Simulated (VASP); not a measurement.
# RbCl (Fm-3m) in VASP: a series of runs

Runs on RbCl. Level: PBEsol. Tasks: electric field gradients.

All numbers are computed with VASP 6.6.1; they aren't measurements. Logs are shortened: lines on timing, memory, paths and dates and some standing lists are left out, and cuts for length are marked.

### 1 The cell of the first run

Symmetry: Fm-3m, No. 225, cubic system. Conventional cell: a = 6.528 Å, b = 6.528 Å, c = 6.528 Å, α = 90.00°, β = 90.00°, γ = 90.00°. Within 4.3 Å of Rb (site symmetry m-3m) lie 6 Cl at 3.26 Å. Within 4.3 Å of Cl (site symmetry m-3m) lie 6 Rb at 3.26 Å.

### 2 Electric field gradients, PBEsol (volume scaled by 0.96)

Input file INCAR:

```
SYSTEM = RbCl
PREC = Accurate ; ENCUT = 400
EDIFF = 1E-8 ; ISMEAR = -1
SIGMA = 0.02 ; LREAL = .FALSE.
LASPH = .TRUE. ; NELM = 120
ALGO = Normal ; ISIF = 2
LWAVE = .FALSE. ; LCHARG = .FALSE.
GGA = PS ; LEFG = .TRUE.
NBANDS = 15 ; GGA_COMPAT = .FALSE.
```

Input file KPOINTS:

```
regular mesh
0
G
  8 8 8
  0 0 0
```

Input file POSCAR:

```
RbCl
1.0
    0.0000000000      3.2639895861      3.2639895861
    3.2639895861      0.0000000000      3.2639895861
    3.2639895861      3.2639895861      0.0000000000
Rb Cl
1 1
Direct
    0.0000000000      0.0000000000      0.0000000000
    0.5000000000      0.5000000000      0.5000000000
```

Potentials or basis: VASP PAW PBE potentials, release 64 (Rb_sv, Cl).

Run with:

```sh
$ cat potpaw_PBE.64/Rb_sv/POTCAR potpaw_PBE.64/Cl/POTCAR > POTCAR
$ mpirun -np 1 vasp_std > vasp.out
```

OUTCAR:

```text
SYSTEM = RbCl
   PREC = Accurate
   ENCUT = 400
   EDIFF = 1E-8
   ISMEAR = -1
   LREAL = .FALSE.
   LASPH = .TRUE.
   NELM = 120
   ISIF = 2
   GGA = PS

 ion  position               nearest neighbor table
   1  0.000  0.000  0.000-   2 3.26   2 3.26   2 3.26   2 3.26   2 3.26   2 3.26
   2  0.500  0.500  0.500-   1 3.26   1 3.26   1 3.26   1 3.26   1 3.26   1 3.26

  LATTYP: Found a face centered cubic cell.
 ALAT       =     6.5279791722

  Lattice vectors:

 A1 = (   0.0000000000,   3.2639895861,   3.2639895861)
 A2 = (   3.2639895861,   0.0000000000,   3.2639895861)
 A3 = (   3.2639895861,   3.2639895861,   0.0000000000)

Analysis of symmetry for initial positions (statically):
=====================================================================
 Subroutine PRICEL returns:
 Original cell was already a primitive cell.

 Routine SETGRP: Setting up the symmetry group for a
 face centered cubic supercell.

 Subroutine GETGRP returns: Found 48 space group operations
 (whereof 48 operations were pure point group operations)
 out of a pool of 48 trial point group operations.

The static configuration has the point symmetry O_h .

Analysis of symmetry for dynamics (positions and initial velocities):
=====================================================================
 Subroutine PRICEL returns:
 Original cell was already a primitive cell.

 Routine SETGRP: Setting up the symmetry group for a
 face centered cubic supercell.

 Subroutine GETGRP returns: Found 48 space group operations
 (whereof 48 operations were pure point group operations)
 out of a pool of 48 trial point group operations.

The dynamic configuration has the point symmetry O_h .

 Subroutine INISYM returns: Found 48 space group operations
 (whereof 48 operations are pure point group operations),
 and found     1 'primitive' translations

----------------------------------------------------------------------------------------

                                     Primitive cell

  volume of cell :      69.5467

  direct lattice vectors                    reciprocal lattice vectors
     0.000000000  3.263989586  3.263989586    -0.153186763  0.153186763  0.153186763
     3.263989586  0.000000000  3.263989586     0.153186763 -0.153186763  0.153186763
     3.263989586  3.263989586  0.000000000     0.153186763  0.153186763 -0.153186763

  length of vectors
     4.615978340  4.615978340  4.615978340     0.265327257  0.265327257  0.265327257

  position of ions in fractional coordinates (direct lattice)
     0.000000000  0.000000000  0.000000000
     0.500000000  0.500000000  0.500000000

  ion indices of the primitive-cell ions
   primitive index   ion index
                 1           1
                 2           2

----------------------------------------------------------------------------------------

 KPOINTS: regular mesh

Automatic generation of k-mesh.
 Grid dimensions read from file:
 generate k-points for:    8    8    8

 Generating k-lattice:

  Cartesian coordinates                     Fractional coordinates (reciprocal lattice)
    -0.019148345  0.019148345  0.019148345     0.125000000  0.000000000  0.000000000
     0.019148345 -0.019148345  0.019148345     0.000000000  0.125000000  0.000000000
     0.019148345  0.019148345 -0.019148345     0.000000000  0.000000000  0.125000000

  Length of vectors
     0.033165907  0.033165907  0.033165907

  Shift w.r.t. Gamma in fractional coordinates (k-lattice)
     0.000000000  0.000000000  0.000000000

 Subroutine IBZKPT returns following result:
 ===========================================

 Found     29 irreducible k-points:

 Following reciprocal coordinates:
            Coordinates               Weight
  0.000000  0.000000  0.000000      1.000000
  0.125000  0.000000  0.000000      8.000000
  0.250000  0.000000  0.000000      8.000000
  0.375000  0.000000  0.000000      8.000000
  0.500000  0.000000  0.000000      4.000000
  0.125000  0.125000  0.000000      6.000000
[... 16 lines left out ...]
  0.500000  0.250000  0.125000     48.000000
 -0.375000  0.250000  0.125000     24.000000
 [... further k-points ...]
   k-points           NKPTS =     29   k-points in BZ     NKDIM =     29   number of bands    NBANDS=     15
   number of dos      NEDOS =    301   number of ions     NIONS =      2
   total plane-waves  NPLWV =  27000
   dimension x,y,z NGX =    30 NGY =   30 NGZ =   30
   dimension x,y,z NGXF=    60 NGYF=   60 NGZF=   60
   ions per type =               1   1
   NGX,Y,Z   is equivalent  to a cutoff of  10.80, 10.80, 10.80 a.u.
   NGXF,Y,Z  is equivalent  to a cutoff of  21.61, 21.61, 21.61 a.u.
 SYSTEM =  RbCl
   PREC   = accura    normal or accurate (medium, high low for compatibility)
   ISTART =      0    job   : 0-new  1-cont  2-samecut
   ICHARG =      2    charge: 1-file 2-atom 10-const
   ISPIN  =      1    spin polarized calculation?
   LNONCOLLINEAR =      F non collinear calculations
   LSORBIT =      F    spin-orbit coupling
   LASPH  =      T    aspherical Exc in radial PAW
   ENCUT  =  400.0 eV  29.40 Ry    5.42 a.u.   7.53  7.53  7.53*2*pi/ulx,y,z
   NELM   =    120;   NELMIN=  2; NELMDL= -5     # of ELM steps
   EDIFF  = 0.1E-07   stopping-criterion for ELM
   LREAL  =      F    real-space projection
   EDIFFG = 0.1E-06   stopping-criterion for IOM
   NSW    =      0    number of steps for IOM
   IBRION =     -1    ionic relax: 0-MD 1-quasi-New 2-CG
   NFREE  =      0    steps in history (QN), initial steepest desc. (CG)
   ISIF   =      2    stress and relaxation
   ISYM   =      2    0-nonsym 1-usesym 2-fastsym
   POTIM  = 0.5000    time-step for ionic-motion
   TEBEG  =    0.0;   TEEND  =   0.0 temperature during run
   PSTRESS=    0.0 pullay stress
   NELECT =      16.0000    total number of electrons
   NUPDOWN=      -1.0000    fix difference up-down
   EMIN   =  10.00;   EMAX   =-10.00  energy-range for DOS
   EFERMI =   0.00;   METHOD = LEGACY
   ISMEAR =    -1;   SIGMA  =   0.02  broadening in eV -4-tet -1-fermi 0-gaus
   EFERMI_NEDOS =   21; number of points for ismear=-14 and -15
   IALGO  =     38    algorithm
   IMIX   =      4    mixing-type and parameters
     AMIX     =   0.40;   BMIX     =  1.00
     AMIX_MAG =   1.60;   BMIX_MAG =  1.00
  volume/ion in A,a.u.               =      34.77       234.66
  Fermi-wavevector in a.u.,A,eV,Ry     =   1.003127  1.895636 13.691059  1.006264
  Thomas-Fermi vector in A             =   2.135659
   LORBIT       =      0    0 simple, 1 ext, 2 COOP (PROOUT), +10 PAW based schemes
   GGA     = PS    functional components
   LHFCALC =     F    Hartree Fock is set to
   AEXX    =    0.0000 exact exchange contribution
   IVDW    =     0    specifies the selected vdW correction
   LEPSILON=     F    determine dielectric tensor
   LRPA    =     F    only Hartree local field effects (RPA)
 non-spin polarized calculation
  energy-cutoff  :      400.00
  volume of cell :       69.55
 maximum number of plane-waves:      1283
   NGX = 15   NGY = 15   NGZ = 15

 number of electron      16.0000000 magnetization

 Free energy of the ion-electron system (eV)
  ---------------------------------------------------
  ext. energy  EPLUGINS =         0.00000000
  ---------------------------------------------------
  free energy    TOTEN  =        -6.89513798 eV

  energy without entropy =       -6.89513798  energy(sigma->0) =       -6.89513798

 E-fermi :  -1.4165     XC(G=0):  -7.6299

 val. band max:       -1.8586791408   @ k =   0.0000   0.0000   0.0000
 cond. band min:       3.0555263576   @ k =   0.0000   0.0000   0.0000
 fundamental gap:      4.9142054984
 Fermi energy:        -1.4164967176

 k-point     1 :       0.0000    0.0000    0.0000
  band No.  band energies     occupation
      1     -25.6786      2.00000
      2     -13.8515      2.00000
      3      -9.7387      2.00000
      4      -9.7387      2.00000
      5      -9.7387      2.00000
      6      -1.8587      2.00000
      7      -1.8587      2.00000
      8      -1.8587      2.00000
      9       3.0555      0.00000
     10       6.0574      0.00000
     11       6.0574      0.00000
     12       6.0574      0.00000
     13       7.0553      0.00000
     14       7.0553      0.00000
     15      10.1220      0.00000

 k-point     2 :       0.1250    0.0000    0.0000
  band No.  band energies     occupation
      1     -25.6759      2.00000
      2     -13.8622      2.00000
      3      -9.7406      2.00000
      4      -9.7406      2.00000
      5      -9.7337      2.00000
      6      -2.0272      2.00000
      7      -1.9169      2.00000
      8      -1.9169      2.00000
      9       3.4331      0.00000
     10       5.9325      0.00000
     11       6.2591      0.00000
     12       6.2591      0.00000
     13       7.3001      0.00000
     14       7.3001      0.00000
     15      10.7750      0.00000

 k-point     3 :       0.2500    0.0000    0.0000
  band No.  band energies     occupation
      1     -25.6693      2.00000
      2     -13.8879      2.00000
      3      -9.7452      2.00000
      4      -9.7452      2.00000
      5      -9.7219      2.00000
      6      -2.3776      2.00000
      7      -2.0516      2.00000
      8      -2.0516      2.00000
      9       4.3588      0.00000
     10       5.8240      0.00000
     11       6.8415      0.00000
     12       6.8415      0.00000
     13       7.9696      0.00000
     14       7.9696      0.00000
     15      11.8933      0.00000
[... 343 lines left out ...]
 k-point    23 :       0.5000    0.2500    0.1250
  band No.  band energies     occupation
      1     -25.6595      2.00000
      2     -13.8804      2.00000
      3      -9.8481      2.00000
      4      -9.8015      2.00000
      5      -9.7329      2.00000
      6      -2.5412      2.00000
      7      -2.1896      2.00000
      8      -2.0656      2.00000
      9       5.4483      0.00000
     10       5.6593      0.00000
     11       7.8311      0.00000
     12       8.1044      0.00000
     13       8.6864      0.00000
     14       9.1586      0.00000
     15      10.0265      0.00000

 k-point    24 :      -0.3750    0.2500    0.1250
  band No.  band energies     occupation
      1     -25.6573      2.00000
      2     -13.8812      2.00000
      3      -9.8489      2.00000
      4      -9.8337      2.00000
      5      -9.7276      2.00000
      6      -2.5535      2.00000
      7      -2.1775      2.00000
      8      -2.1661      2.00000
      9       5.7912      0.00000
     10       5.9410      0.00000
     11       7.8840      0.00000
     12       8.0683      0.00000
     13       8.8872      0.00000
     14       9.9296      0.00000
     15       9.9994      0.00000

 [... further k-points ...]

------------------------ aborting loop because EDIFF is reached ----------------------------------------

  FORCE on cell =-STRESS in cart. coord.  units (eV):
  Direction    XX          YY          ZZ          XY          YZ          ZX
  --------------------------------------------------------------------------------------
  -------------------------------------------------------------------------------------
  Total        0.0626126      0.0626126      0.0626126      0.0000000      0.0000000     -0.0000000
  in kB        1.4424339      1.4424339      1.4424339      0.0000000      0.0000000     -0.0000000
  external PRESSURE =       1.4424339 kB  Pullay stress =       0.0000000 kB

 VOLUME and BASIS-vectors are now :
 -----------------------------------------------------------------------------
  energy-cutoff  :      400.00
  volume of cell :       69.55
      direct lattice vectors                 reciprocal lattice vectors
     0.000000000  3.263989586  3.263989586    -0.153186763  0.153186763  0.153186763
     3.263989586  0.000000000  3.263989586     0.153186763 -0.153186763  0.153186763
     3.263989586  3.263989586  0.000000000     0.153186763  0.153186763 -0.153186763

 POSITION                                       TOTAL-FORCE (eV/Angst)
 -----------------------------------------------------------------------------------
      0.00000      0.00000      0.00000        -0.000000      0.000000      0.000000
      3.26399      3.26399      3.26399         0.000000     -0.000000     -0.000000
 -----------------------------------------------------------------------------------
    total drift:                                0.000000      0.000000      0.000000

  FREE ENERGIE OF THE ION-ELECTRON SYSTEM (eV)
  ---------------------------------------------------
  free  energy   TOTEN  =        -6.8951379773 eV

  energy  without entropy=       -6.8951379773  energy(sigma->0) =       -6.89513798

 Electric field gradients (V/A^2)
---------------------------------------------------------------------
 ion       V_xx      V_yy      V_zz      V_xy      V_xz      V_yz
---------------------------------------------------------------------
   1       0.000    -0.000     0.000    -0.000    -0.000    -0.000
   2      -0.000    -0.000     0.000    -0.001    -0.001    -0.001
---------------------------------------------------------------------

 Electric field gradients after diagonalization (V/A^2)
 (convention: |V_zz| > |V_xx| > |V_yy|)
----------------------------------------------------------------------
 ion       V_xx      V_yy      V_zz     asymmetry (V_yy - V_xx)/ V_zz
----------------------------------------------------------------------
   1       0.000     0.000    -0.000       0.000
   2       0.001     0.001    -0.001       0.000
----------------------------------------------------------------------

           NMR quadrupolar parameters

 Cq : quadrupolar parameter    Cq=e*Q*V_zz/h
 eta: asymmetry parameters     (V_yy - V_xx)/ V_zz
 Q  : nuclear electric quadrupole moment in mb (millibarn)
----------------------------------------------------------------------
 ion       Cq(MHz)       eta       Q (mb)
----------------------------------------------------------------------
   1      -0.000       0.000       1.000
   2      -0.000       0.000       1.000
----------------------------------------------------------------------
```

Run time: 38 s. Hardware: 1 thread of Intel Xeon 8259CL, shared host; peak memory 0.17 GiB.

Results:

* Free energy: -6.8951 eV
* Pressure: 0.1 GPa
* Band gap on the k mesh: 4.91 eV, direct

Levels at points of the mesh, in eV from the valence-band top:
| k point | band 6 | band 7 | band 8 | band 9 | band 10 | band 11 |
| --- | --- | --- | --- | --- | --- | --- |
| (0.00, 0.00, 0.00) | 0.00 | 0.00 | 0.00 | 4.91 | 7.92 | 7.92 |
| (0.50, 0.00, 0.00) | -0.93 | -0.37 | -0.37 | 7.68 | 7.95 | 10.17 |
| (0.50, 0.50, 0.00) | -0.33 | -0.10 | -0.10 | 6.06 | 8.05 | 9.69 |

Caveat: without QUAD_EFG the Cq values of the log hold for a quadrupole moment of 1 mb, not for the nuclei; the PAW data sets were made with another functional, which shifts forces and pressure a little.

[end of part 1 of 2]
